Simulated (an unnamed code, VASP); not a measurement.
**One calculation of Pt, two programs**

```
CELL_PARAMETERS angstrom
2.70838 0.00000 0.00000
-1.35419 2.34553 0.00000
0.00000 0.00000 4.63951
ATOMIC_POSITIONS crystal
Pt 0.66667 0.33333 0.75000
Pt 0.33333 0.66667 0.25000
```

Alike in both runs: functional PBEsol; dispersion D3(BJ); k mesh 12 × 12 × 6; no spin polarisation.

The unnamed code relaxed the structure, and its values are those at the end. VASP's run is a single point on that final structure, the one shown.

|  | VASP | unnamed code |
| --- | --- | --- |
| version | VASP 6.6.1 | unnamed code |
| potentials or method | VASP PAW PBE potentials, release 64 (Pt), cutoff 500 eV | plane waves, PAW |
| occupations | fermi-dirac, width 0.1 eV | fermi-dirac |
| valence electrons in the cell | 20 | 36 |

The unnamed code gave:

* pressure (GPa): 0.0

Task: Which values does VASP return?

Result: Pressure (GPa): -0.3.

VASP's potentials were made for PBE, not for PBEsol. VASP's potentials hold 20 valence electrons a cell and the unnamed code's 36, so a difference there can come from the potentials and not from the codes.

Neither program's run includes spin-orbit coupling.
